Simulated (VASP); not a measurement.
# VSi16 (F-43m) in VASP: single point with PBEsol+U

Aim: the single point of VSi16 with PBEsol+U.

Program: VASP 6.6.1. These are calculated values, not measurements. Logs are shortened: lines on timing, memory, paths and dates and some standing lists are left out, and cuts for length are marked.

## 1. The cell of the first run

Symmetry: F-43m, No. 216, cubic system. The conventional cell has a = 10.874 Å, b = 10.874 Å, c = 10.874 Å, α = 90.00°, β = 90.00°, γ = 90.00°. V (site symmetry -43m) has 10 Si at 2.44 to 2.74 Å within 3.2 Å. Si (site symmetry -43m) has 4 Si at 2.26 Å within 3.0 Å. Within 3.1 Å of Si (site symmetry 2mm) lie 4 Si at 2.35 to 2.40 Å and 1 V at 2.74 Å. Within 3.1 Å of Si (site symmetry -43m) lie 4 Si at 2.34 Å. Within 3.0 Å of Si (site symmetry 3m) lie 4 Si at 2.26 to 2.40 Å and 1 V at 2.44 Å. Within 3.1 Å of Si (site symmetry 3m) lie 4 Si at 2.34 to 2.35 Å.

## 2. Single point, PBEsol+U

File INCAR:

```
SYSTEM = VSi16
ALGO = Normal
EDIFF = 1E-7
ENCUT = 520
GGA = PS
ISIF = 2
ISMEAR = 0
LASPH = .True.
LCHARG = .False.
LDAU = .True.
LDAUJ = 0 0
LDAUL = 2 -1
LDAUPRINT = 1
LDAUTYPE = 2
LDAUU = 3 0
LMAXMIX = 4
LREAL = Auto
LWAVE = .False.
NBANDS = 52
NELM = 150
PREC = Accurate
SIGMA = 0.05
```

File KPOINTS:

```
k-points
0
Gamma
  3 3 3
  0 0 0
```

File POSCAR:

```
VSi16
1.0
    0.0000000000      5.4370000000      5.4370000000
    5.4370000000      0.0000000000      5.4370000000
    5.4370000000      5.4370000000      0.0000000000
V Si
1 16
Direct
    0.2500000000      0.2500000000      0.2500000000
    1.0000000000      1.0000000000      0.0000000000
    0.9982754286      0.9982754286      0.5017245714
    0.9982754286      0.5017245714      0.9982754286
    0.9982754286      0.5017245714      0.5017245714
    0.5017245714      0.9982754286      0.9982754286
    0.5017245714      0.9982754286      0.5017245714
    0.5017245714      0.5017245714      0.9982754286
    0.5000000000      0.5000000000      0.5000000000
    0.1202329609      0.1202329609      0.1202329609
    0.1202329609      0.1202329609      0.6393011174
    0.1202329609      0.6393011174      0.1202329609
    0.1280489191      0.6239836936      0.6239836936
    0.6393011174      0.1202329609      0.1202329609
    0.6239836936      0.1280489191      0.6239836936
    0.6239836936      0.6239836936      0.1280489191
    0.6239836936      0.6239836936      0.6239836936
```

Potentials or basis: VASP PAW PBE potentials, release 64 (V_sv, Si).

Launch:

```
> cat potpaw_PBE.64/V_sv/POTCAR potpaw_PBE.64/Si/POTCAR > POTCAR
> mpirun -np 1 vasp_std > vasp.out
```

OUTCAR:

```text
SYSTEM = VSi16
   EDIFF = 1E-7
   ENCUT = 520
   GGA = PS
   ISIF = 2
   ISMEAR = 0
   LASPH = .True.
   LREAL = Auto
   NELM = 150
   PREC = Accurate

 ion  position               nearest neighbor table
   1  0.250  0.250  0.250-  10 2.44  11 2.44  12 2.44  14 2.44   7 2.74   8 2.74   3 2.74   4 2.74
                             5 2.74   6 2.74
   2  0.000  0.000  0.000-  11 2.26  12 2.26  14 2.26  10 2.26
   3  0.998  0.998  0.502-  13 2.35  15 2.35  10 2.40  11 2.40   1 2.74
   4  0.998  0.502  0.998-  13 2.35  16 2.35  10 2.40  12 2.40   1 2.74
   5  0.998  0.502  0.502-  13 2.35  17 2.35  11 2.40  12 2.40   1 2.74
   6  0.502  0.998  0.998-  15 2.35  16 2.35  10 2.40  14 2.40   1 2.74
   7  0.502  0.998  0.502-  15 2.35  17 2.35  11 2.40  14 2.40   1 2.74
   8  0.502  0.502  0.998-  16 2.35  17 2.35  12 2.40  14 2.40   1 2.74
   9  0.500  0.500  0.500-  17 2.34  15 2.34  16 2.34  13 2.34
  10  0.120  0.120  0.120-   2 2.26   3 2.40   4 2.40   6 2.40   1 2.44
  11  0.120  0.120  0.639-   2 2.26   5 2.40   7 2.40   3 2.40   1 2.44
  12  0.120  0.639  0.120-   2 2.26   5 2.40   8 2.40   4 2.40   1 2.44
  13  0.128  0.624  0.624-   9 2.34   5 2.35   3 2.35   4 2.35
  14  0.639  0.120  0.120-   2 2.26   7 2.40   8 2.40   6 2.40   1 2.44
  15  0.624  0.128  0.624-   9 2.34   7 2.35   3 2.35   6 2.35
  16  0.624  0.624  0.128-   9 2.34   8 2.35   4 2.35   6 2.35
  17  0.624  0.624  0.624-   9 2.34   7 2.35   8 2.35   5 2.35

  LATTYP: Found a face centered cubic cell.
 ALAT       =    10.8740000000

  Lattice vectors:

 A1 = (   0.0000000000,   5.4370000000,   5.4370000000)
 A2 = (   5.4370000000,   0.0000000000,   5.4370000000)
 A3 = (   5.4370000000,   5.4370000000,   0.0000000000)

Analysis of symmetry for initial positions (statically):
=====================================================================
 Subroutine PRICEL returns:
 Original cell was already a primitive cell.

 Routine SETGRP: Setting up the symmetry group for a
 face centered cubic supercell.

 Subroutine GETGRP returns: Found 24 space group operations
 (whereof 24 operations were pure point group operations)
 out of a pool of 48 trial point group operations.

The static configuration has the point symmetry T_d .

Analysis of symmetry for dynamics (positions and initial velocities):
=====================================================================
 Subroutine PRICEL returns:
 Original cell was already a primitive cell.

 Routine SETGRP: Setting up the symmetry group for a
 face centered cubic supercell.

 Subroutine GETGRP returns: Found 24 space group operations
 (whereof 24 operations were pure point group operations)
 out of a pool of 48 trial point group operations.

The dynamic configuration has the point symmetry T_d .

 Subroutine INISYM returns: Found 24 space group operations
 (whereof 24 operations are pure point group operations),
 and found     1 'primitive' translations

----------------------------------------------------------------------------------------

                                     Primitive cell

  volume of cell :     321.4460

  direct lattice vectors                    reciprocal lattice vectors
     0.000000000  5.437000000  5.437000000    -0.091962479  0.091962479  0.091962479
     5.437000000  0.000000000  5.437000000     0.091962479 -0.091962479  0.091962479
     5.437000000  5.437000000  0.000000000     0.091962479  0.091962479 -0.091962479

  length of vectors
     7.689079139  7.689079139  7.689079139     0.159283687  0.159283687  0.159283687

  position of ions in fractional coordinates (direct lattice)
     0.250000000  0.250000000  0.250000000
     0.000000000  0.000000000  0.000000000
     0.998275429  0.998275429  0.501724571
     0.998275429  0.501724571  0.998275429
     0.998275429  0.501724571  0.501724571
     0.501724571  0.998275429  0.998275429
[... 9 lines left out ...]
     0.623983694  0.623983694  0.128048919
     0.623983694  0.623983694  0.623983694

  ion indices of the primitive-cell ions
   primitive index   ion index
                 1           1
                 2           2
                 3           3
                 4           4
                 5           5
                 6           6
[... 9 lines left out ...]
                16          16
                17          17

[... 21 lines left out ...]
 Subroutine IBZKPT returns following result:
 ===========================================

 Found      4 irreducible k-points:

 Following reciprocal coordinates:
            Coordinates               Weight
  0.000000  0.000000  0.000000      1.000000
  0.333333  0.000000  0.000000      8.000000
  0.333333  0.333333  0.000000      6.000000
 -0.333333  0.333333  0.000000     12.000000
   k-points           NKPTS =      4   k-points in BZ     NKDIM =      4   number of bands    NBANDS=     52
   number of dos      NEDOS =    301   number of ions     NIONS =     17
   total plane-waves  NPLWV = 216000
   dimension x,y,z NGX =    60 NGY =   60 NGZ =   60
   dimension x,y,z NGXF=   120 NGYF=  120 NGZF=  120
   ions per type =               1  16
   NGX,Y,Z   is equivalent  to a cutoff of  12.97, 12.97, 12.97 a.u.
   NGXF,Y,Z  is equivalent  to a cutoff of  25.95, 25.95, 25.95 a.u.
 SYSTEM =  VSi16
   PREC   = accura    normal or accurate (medium, high low for compatibility)
   ISTART =      0    job   : 0-new  1-cont  2-samecut
   ICHARG =      2    charge: 1-file 2-atom 10-const
   ISPIN  =      1    spin polarized calculation?
   LNONCOLLINEAR =      F non collinear calculations
   LSORBIT =      F    spin-orbit coupling
   LASPH  =      T    aspherical Exc in radial PAW
   ENCUT  =  520.0 eV  38.22 Ry    6.18 a.u.  14.30 14.30 14.30*2*pi/ulx,y,z
   NELM   =    150;   NELMIN=  2; NELMDL= -5     # of ELM steps
   EDIFF  = 0.1E-06   stopping-criterion for ELM
   LREAL  =      T    real-space projection
   EDIFFG = 0.1E-05   stopping-criterion for IOM
   NSW    =      0    number of steps for IOM
   IBRION =     -1    ionic relax: 0-MD 1-quasi-New 2-CG
   NFREE  =      0    steps in history (QN), initial steepest desc. (CG)
   ISIF   =      2    stress and relaxation
   ISYM   =      2    0-nonsym 1-usesym 2-fastsym
   POTIM  = 0.5000    time-step for ionic-motion
   TEBEG  =    0.0;   TEEND  =   0.0 temperature during run
   PSTRESS=    0.0 pullay stress
   NELECT =      77.0000    total number of electrons
   NUPDOWN=      -1.0000    fix difference up-down
   EMIN   =  10.00;   EMAX   =-10.00  energy-range for DOS
   EFERMI =   0.00;   METHOD = LEGACY
   ISMEAR =     0;   SIGMA  =   0.05  broadening in eV -4-tet -1-fermi 0-gaus
   EFERMI_NEDOS =   21; number of points for ismear=-14 and -15
   IALGO  =     38    algorithm
   IMIX   =      4    mixing-type and parameters
     AMIX     =   0.40;   BMIX     =  1.00
     AMIX_MAG =   1.60;   BMIX_MAG =  1.00
  volume/ion in A,a.u.               =      18.91       127.60
  Fermi-wavevector in a.u.,A,eV,Ry     =   1.016722  1.921327 14.064676  1.033725
  Thomas-Fermi vector in A             =   2.150082
   LORBIT       =      0    0 simple, 1 ext, 2 COOP (PROOUT), +10 PAW based schemes
 LDA+U is selected, type is set to LDAUTYPE =  2
   angular momentum for each species LDAUL =     2   -1
   U (eV)           for each species LDAUU =   3.0  0.0
   J (eV)           for each species LDAUJ =   0.0  0.0
   GGA     = PS    functional components
   LHFCALC =     F    Hartree Fock is set to
   AEXX    =    0.0000 exact exchange contribution
   IVDW    =     0    specifies the selected vdW correction
   LEPSILON=     F    determine dielectric tensor
   LRPA    =     F    only Hartree local field effects (RPA)
 non-spin polarized calculation
 Gauss-broadening in eV      SIGMA  =   0.05
  energy-cutoff  :      520.00
  volume of cell :      321.45
 maximum number of plane-waves:      8682
 NGX is ok and might be reduce to    60

atom =   1  type =  1  l = 2

 onsite density matrix

spin component  1

  0.4273  0.0000  0.0000  0.0000  0.0000
  0.0000  0.4273 -0.0000  0.0000  0.0000
  0.0000 -0.0000  0.1737  0.0000 -0.0000
  0.0000  0.0000  0.0000  0.4273 -0.0000
  0.0000  0.0000 -0.0000 -0.0000  0.1737

spin component  2

  0.4273  0.0000  0.0000  0.0000  0.0000
  0.0000  0.4273 -0.0000  0.0000  0.0000
  0.0000 -0.0000  0.1737  0.0000 -0.0000
  0.0000  0.0000  0.0000  0.4273 -0.0000
  0.0000  0.0000 -0.0000 -0.0000  0.1737

 occupancies and eigenvectors

  o =  0.1737  v =  0.0000  0.0000  0.0067 -0.0000  1.0000  0.0000  0.0000  0.0000  0.0000  0.0000      0.0000  0.0000  0.0000  0.0000  0.0000  0.0000  0.0000  0.0000  0.0000  0.0000
  o =  0.1737  v =  0.0000  0.0000  0.0000  0.0000  0.0000  0.0000  0.0000  0.0067 -0.0000  1.0000      0.0000  0.0000  0.0000  0.0000  0.0000  0.0000  0.0000  0.0000  0.0000  0.0000
  o =  0.1737  v =  0.0000  0.0000  1.0000 -0.0000 -0.0067  0.0000  0.0000  0.0000  0.0000  0.0000      0.0000  0.0000  0.0000  0.0000  0.0000  0.0000  0.0000  0.0000  0.0000  0.0000
  o =  0.1737  v =  0.0000  0.0000  0.0000  0.0000  0.0000  0.0000  0.0000  1.0000 -0.0000 -0.0067      0.0000  0.0000  0.0000  0.0000  0.0000  0.0000  0.0000  0.0000  0.0000  0.0000
  o =  0.4273  v =  0.0000  0.9897 -0.0000 -0.1433 -0.0000  0.0000  0.0000  0.0000  0.0000  0.0000      0.0000  0.0000  0.0000  0.0000  0.0000  0.0000  0.0000  0.0000  0.0000  0.0000
  o =  0.4273  v =  0.0000  0.0000  0.0000  0.0000  0.0000  0.0000  0.9897 -0.0000 -0.1433 -0.0000      0.0000  0.0000  0.0000  0.0000  0.0000  0.0000  0.0000  0.0000  0.0000  0.0000
  o =  0.4273  v =  0.0000  0.0000  0.0000  0.0000  0.0000  0.0000  0.1433  0.0000  0.9897  0.0000      0.0000  0.0000  0.0000  0.0000  0.0000  0.0000  0.0000  0.0000  0.0000  0.0000
  o =  0.4273  v =  0.0000  0.1433  0.0000  0.9897  0.0000  0.0000  0.0000  0.0000  0.0000  0.0000      0.0000  0.0000  0.0000  0.0000  0.0000  0.0000  0.0000  0.0000  0.0000  0.0000
  o =  0.4273  v =  0.0000  0.0000  0.0000  0.0000  0.0000  1.0000  0.0000  0.0000  0.0000  0.0000      0.0000  0.0000  0.0000  0.0000  0.0000  0.0000  0.0000  0.0000  0.0000  0.0000
  o =  0.4273  v =  1.0000  0.0000  0.0000  0.0000  0.0000  0.0000  0.0000  0.0000  0.0000  0.0000      0.0000  0.0000  0.0000  0.0000  0.0000  0.0000  0.0000  0.0000  0.0000  0.0000

 number of electron      77.0000003 magnetization

 Free energy of the ion-electron system (eV)
  ---------------------------------------------------
  ext. energy  EPLUGINS =         0.00000000
  ---------------------------------------------------
  free energy    TOTEN  =       -96.65061400 eV

  energy without entropy =      -96.63487905  energy(sigma->0) =      -96.64274652

 E-fermi :   6.7322     XC(G=0):  -9.8754

 val. band max:        6.6870669755   @ k =   0.3333   0.3333   0.0000
 cond. band min:       6.7537471704   @ k =   0.0000   0.0000   0.0000
 fundamental gap:      0.0666801949
 Fermi energy:         6.7322271850

 k-point     1 :       0.0000    0.0000    0.0000
  band No.  band energies     occupation
      1     -57.5150      2.00000
      2     -31.5342      2.00000
      3     -31.5342      2.00000
      4     -31.5342      2.00000
      5      -5.8853      2.00000
      6      -3.6625      2.00000
[... 201 lines left out ...]
     49       9.5748      0.00000
     50       9.6445      0.00000
 [bands above 50 left out]

------------------------ aborting loop because EDIFF is reached ----------------------------------------

  FORCE on cell =-STRESS in cart. coord.  units (eV):
  Direction    XX          YY          ZZ          XY          YZ          ZX
  --------------------------------------------------------------------------------------
  -------------------------------------------------------------------------------------
  Total        0.4872151      0.4872151      0.4872151      0.0000000      0.0000000     -0.0000000
  in kB        2.4284173      2.4284173      2.4284173      0.0000000      0.0000000     -0.0000000
  external PRESSURE =       2.4284173 kB  Pullay stress =       0.0000000 kB

 VOLUME and BASIS-vectors are now :
 -----------------------------------------------------------------------------
  energy-cutoff  :      520.00
  volume of cell :      321.45
      direct lattice vectors                 reciprocal lattice vectors
     0.000000000  5.437000000  5.437000000    -0.091962479  0.091962479  0.091962479
     5.437000000  0.000000000  5.437000000     0.091962479 -0.091962479  0.091962479
     5.437000000  5.437000000  0.000000000     0.091962479  0.091962479 -0.091962479

 POSITION                                       TOTAL-FORCE (eV/Angst)
 -----------------------------------------------------------------------------------
      2.71850      2.71850      2.71850         0.000000      0.000000      0.000000
      0.00000      0.00000      0.00000         0.000000      0.000000      0.000000
      8.15550      8.15550     10.85525         0.000000      0.000000     -0.058978
      8.15550     10.85525      8.15550         0.000000     -0.058978      0.000000
      5.45575      8.15550      8.15550         0.058978      0.000000      0.000000
     10.85525      8.15550      8.15550        -0.058978      0.000000      0.000000
[... 9 lines left out ...]
      4.08880      4.08880      6.78520         0.056221      0.056221     -0.056221
      6.78520      6.78520      6.78520        -0.056221     -0.056221     -0.056221
 -----------------------------------------------------------------------------------
    total drift:                               -0.000000     -0.000000     -0.000000

  FREE ENERGIE OF THE ION-ELECTRON SYSTEM (eV)
  ---------------------------------------------------
  free  energy   TOTEN  =       -96.6506139984 eV

  energy  without entropy=      -96.6348790469  energy(sigma->0) =      -96.64274652
```

It took 1.7 min on 1 thread of Intel Xeon 6975P-C (Granite Rapids), shared host; peak memory 0.47 GiB.

Results:

```
Free energy            : -96.6506 eV
Pressure               : 0.2 GPa
Largest force          : 0.903 eV/Å
Band gap on the k mesh : zero (an odd number of electrons rules out a gap without spin polarisation)
```

Forces in eV/Å, atoms in the order of the input:
```
V    0.000  0.000  0.000
Si   0.000  0.000  0.000
Si   0.000  0.000 -0.059
Si   0.000 -0.059  0.000
Si   0.059  0.000  0.000
Si  -0.059  0.000  0.000
Si   0.000  0.059  0.000
Si   0.000  0.000  0.059
Si   0.000  0.000  0.000
Si   0.521  0.521  0.521
Si  -0.521 -0.521  0.521
Si  -0.521  0.521 -0.521
Si  -0.056  0.056  0.056
Si   0.521 -0.521 -0.521
Si   0.056 -0.056  0.056
Si   0.056  0.056 -0.056
Si  -0.056 -0.056 -0.056
```

Levels at points of the mesh, in eV from the Fermi level:
```tsv
k point	band 35	band 36	band 37	band 38	band 39	band 40	band 41	band 42
(0.00, 0.00, 0.00)	-0.99	-0.99	-0.40	-0.40	-0.40	-0.15	-0.15	0.02
```

Eigenvalues of the final occupation matrices:
```csv
site,spin,trace,eigenvalues
site 1 d,1,1.63,0.17 0.17 0.43 0.43 0.43
site 1 d,2,1.63,0.17 0.17 0.43 0.43 0.43
```

Caveat: the PAW data sets were made with another functional, which shifts forces and pressure a little; an odd number of electrons without spin polarisation forces a metal; a magnetic or distorted state may lie lower; U without spin polarisation on a metal has little footing; the U is typed as a test and isn't derived for this compound.

The gap in the log of VASP goes by the Fermi energy; the results here count the filled bands.